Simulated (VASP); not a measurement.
# Ta3N (C2) in VASP: single point with PBEsol

Aim: the single point of Ta3N with PBEsol.

Program: VASP 6.6.1. These are calculated values, not measurements. Logs are shortened: lines on timing, memory, paths and dates and some standing lists are left out, and cuts for length are marked.

## 1. The cell of the first run

The structure is monoclinic, space group C2 (No. 5). Conventional cell: a = 5.385 Å, b = 3.078 Å, c = 7.790 Å, α = 90.00°, β = 90.08°, γ = 90.00°. Ta (site symmetry 2) has 12 Ta at 2.98 to 3.32 Å and 2 N at 3.91 Å within 4.0 Å. Ta (site symmetry 1) has 3 N at 2.19 to 2.24 Å and 12 Ta at 2.98 to 3.32 Å within 3.4 Å. Within 2.9 Å of N (site symmetry 2) lie 6 Ta at 2.19 to 2.24 Å.

## 2. Single point, PBEsol (strained and its atoms moved)

The input, INCAR:

```
SYSTEM = Ta3N
PREC = Accurate
ENCUT = 520
EDIFF = 1E-6
ISMEAR = 0
SIGMA = 0.1
LREAL = .False.
LASPH = .True.
NELM = 80
ALGO = Normal
ISIF = 2
LWAVE = .False.
LCHARG = .False.
GGA = PS
NBANDS = 27
```

The input, KPOINTS:

```
regular mesh
0
Gamma
  14 14 6
  0 0 0
```

The input, POSCAR:

```
Ta3N
1.0
    3.1015103060      0.0134933967     -0.0017890122
   -1.5390695287      2.6657424641      0.0000016719
   -0.0044392408     -0.0025582066      7.7895885534
Ta N
3 1
Direct
    0.0000000000     -0.0836011871      0.5000000000
    0.3269122207      0.6933643810      0.1683541491
    0.6730877793      0.3664521503      0.8316458509
    0.0000000000      0.0237846559      0.0000000000
```

Potentials or basis: VASP PAW PBE potentials, release 64 (Ta_pv, N).

Command:

```console
cat potpaw_PBE.64/Ta_pv/POTCAR potpaw_PBE.64/N/POTCAR > POTCAR
mpirun -np 1 vasp_std > vasp.out
```

OUTCAR:

```text
SYSTEM = Ta3N
   PREC = Accurate
   ENCUT = 520
   EDIFF = 1E-6
   ISMEAR = 0
   LREAL = .False.
   LASPH = .True.
   NELM = 80
   ISIF = 2
   GGA = PS

 ion  position               nearest neighbor table
   1  0.000  0.916  0.500-   3 2.98   2 2.98   2 3.17   3 3.17   2 3.32   3 3.32
   2  0.327  0.693  0.168-   4 2.19   4 2.22   4 2.24   1 2.98   3 3.16   1 3.17   3 3.18   3 3.18
                             1 3.32
   3  0.673  0.366  0.832-   4 2.19   4 2.22   4 2.24   1 2.98   2 3.16   1 3.17   2 3.18   2 3.18
                             1 3.32
   4  0.000  0.024  0.000-   2 2.19   3 2.19   3 2.22   2 2.22   3 2.24   2 2.24

  LATTYP: Found a base centered monoclinic cell.
 ALAT       =     5.3854659364
 B/A-ratio  =     0.5715634440
 C/A-ratio  =     1.4464097128
 COS(beta)  =    -0.0013218240

  Lattice vectors:

 A1 = (   3.1015103060,   0.0134933967,  -0.0017890122)
 A2 = (   1.5624407773,   2.6792358608,  -0.0017873403)
 A3 = (  -0.0044392408,  -0.0025582066,   7.7895885534)

Analysis of symmetry for initial positions (statically):
=====================================================================
 Subroutine PRICEL returns:
 Original cell was already a primitive cell.

 Routine SETGRP: Setting up the symmetry group for a
 base centered monoclinic supercell.

 Subroutine GETGRP returns: Found  2 space group operations
 (whereof  2 operations were pure point group operations)
 out of a pool of  4 trial point group operations.

The static configuration has the point symmetry C_2 .

Analysis of symmetry for dynamics (positions and initial velocities):
=====================================================================
 Subroutine PRICEL returns:
 Original cell was already a primitive cell.

 Routine SETGRP: Setting up the symmetry group for a
 base centered monoclinic supercell.

 Subroutine GETGRP returns: Found  2 space group operations
 (whereof  2 operations were pure point group operations)
 out of a pool of  4 trial point group operations.

The dynamic configuration has the point symmetry C_2 .

 Subroutine INISYM returns: Found  2 space group operations
 (whereof  2 operations are pure point group operations),
 and found     1 'primitive' translations

----------------------------------------------------------------------------------------

                                     Primitive cell
[... 93 lines left out ...]
   ENCUT  =  520.0 eV  38.22 Ry    6.18 a.u.   5.77  5.72 14.48*2*pi/ulx,y,z
   NELM   =     80;   NELMIN=  2; NELMDL= -5     # of ELM steps
   EDIFF  = 0.1E-05   stopping-criterion for ELM
   LREAL  =      F    real-space projection
   EDIFFG = 0.1E-04   stopping-criterion for IOM
   NSW    =      0    number of steps for IOM
   IBRION =     -1    ionic relax: 0-MD 1-quasi-New 2-CG
   NFREE  =      0    steps in history (QN), initial steepest desc. (CG)
   ISIF   =      2    stress and relaxation
   ISYM   =      2    0-nonsym 1-usesym 2-fastsym
   POTIM  = 0.5000    time-step for ionic-motion
   TEBEG  =    0.0;   TEEND  =   0.0 temperature during run
   PSTRESS=    0.0 pullay stress
   NELECT =      38.0000    total number of electrons
   NUPDOWN=      -1.0000    fix difference up-down
   EMIN   =  10.00;   EMAX   =-10.00  energy-range for DOS
   EFERMI =   0.00;   METHOD = LEGACY
   ISMEAR =     0;   SIGMA  =   0.10  broadening in eV -4-tet -1-fermi 0-gaus
   EFERMI_NEDOS =   21; number of points for ismear=-14 and -15
   IALGO  =     38    algorithm
   IMIX   =      4    mixing-type and parameters
     AMIX     =   0.40;   BMIX     =  1.00
     AMIX_MAG =   1.60;   BMIX_MAG =  1.00
  volume/ion in A,a.u.               =      16.14       108.93
  Fermi-wavevector in a.u.,A,eV,Ry     =   1.371948  2.592606 25.609443  1.882241
  Thomas-Fermi vector in A             =   2.497599
   LORBIT       =      0    0 simple, 1 ext, 2 COOP (PROOUT), +10 PAW based schemes
   GGA     = PS    functional components
   LHFCALC =     F    Hartree Fock is set to
   AEXX    =    0.0000 exact exchange contribution
   IVDW    =     0    specifies the selected vdW correction
   LEPSILON=     F    determine dielectric tensor
   LRPA    =     F    only Hartree local field effects (RPA)
 non-spin polarized calculation
 Gauss-broadening in eV      SIGMA  =   0.10
  energy-cutoff  :      520.00
  volume of cell :       64.56
 maximum number of plane-waves:      1760
   NGX = 11   NGY = 11   NGZ = 29

 number of electron      37.9999999 magnetization

 Free energy of the ion-electron system (eV)
  ---------------------------------------------------
  ext. energy  EPLUGINS =         0.00000000
  ---------------------------------------------------
  free energy    TOTEN  =       -47.94204102 eV

  energy without entropy =      -47.92334946  energy(sigma->0) =      -47.93269524

 E-fermi :   5.8021     XC(G=0): -12.4137

 val. band max:        5.8007950015   @ k =   0.2857   0.4286   0.3333
 cond. band min:       5.8036609634   @ k =   0.0714   0.0714   0.5000
 fundamental gap:      0.0028659619
 Fermi energy:         5.8020704801

 k-point     1 :       0.0000    0.0000    0.0000
  band No.  band energies     occupation
      1     -29.4038      2.00000
      2     -29.1148      2.00000
      3     -28.9083      2.00000
      4     -28.8999      2.00000
      5     -28.8729      2.00000
      6     -28.8700      2.00000
[... 709 lines left out ...]
     26       9.0596      0.00000
     27       9.6258      0.00000

 [... further k-points ...]

------------------------ aborting loop because EDIFF is reached ----------------------------------------

  FORCE on cell =-STRESS in cart. coord.  units (eV):
  Direction    XX          YY          ZZ          XY          YZ          ZX
  --------------------------------------------------------------------------------------
  -------------------------------------------------------------------------------------
  Total       -8.0653619     -7.9837396     -9.0608674     -0.0706665     -0.5173282     -0.8960220
  in kB     -200.1424425   -198.1169800   -224.8459713     -1.7535945    -12.8375296    -22.2348391
  external PRESSURE =    -207.7017979 kB  Pullay stress =       0.0000000 kB

 VOLUME and BASIS-vectors are now :
 -----------------------------------------------------------------------------
  energy-cutoff  :      520.00
  volume of cell :       64.56
      direct lattice vectors                 reciprocal lattice vectors
     3.101510306  0.013493397 -0.001789012     0.321615862  0.185685294  0.000244269
    -1.539069529  2.665742464  0.000001672    -0.001627877  0.374190154  0.000121961
    -0.004439241 -0.002558207  7.789588553     0.000073865  0.000042565  0.128376541

 POSITION                                       TOTAL-FORCE (eV/Angst)
 -----------------------------------------------------------------------------------
     -1.41262      2.44160      3.89480        -0.026147      0.045288      0.000000
     -0.05396      1.85231      1.31083         0.197653      0.020110     -0.035994
      1.51990      0.98382      6.47698        -0.116242     -0.161117      0.035994
     -0.03661      0.06340      0.00000        -0.055263      0.095719      0.000000
 -----------------------------------------------------------------------------------
    total drift:                               -0.000051      0.000080      0.000003

  FREE ENERGIE OF THE ION-ELECTRON SYSTEM (eV)
  ---------------------------------------------------
  free  energy   TOTEN  =       -47.9420410229 eV

  energy  without entropy=      -47.9233494626  energy(sigma->0) =      -47.93269524
```

It took 3.1 min on 1 thread of Intel Xeon 6975P-C (Granite Rapids), shared host; peak memory 0.54 GiB.

What came out:

| Item | Value |
| --- | --- |
| Free energy | -47.9420 eV |
| Pressure | -20.8 GPa |
| Largest force | 0.202 eV/Å |
| Band gap on the k mesh | zero (bands 19 and 20 overlap by 0.66 eV) |

Forces in eV/Å, atoms in the order of the input:
```
Ta  -0.026  0.045  0.000
Ta   0.198  0.020 -0.036
Ta  -0.116 -0.161  0.036
N   -0.055  0.096  0.000
```

Stress tensor (GPa, compression positive):
```
-20.01  -0.18  -2.22
 -0.18 -19.81  -1.28
 -2.22  -1.28 -22.48
```

Caveat: the cell differs from its parent crystal (strained and its atoms moved); the cell stands under tension; the PAW data sets were made with another functional, which shifts forces and pressure a little; spin-orbit coupling is left out, which moves the levels of the heavy elements.
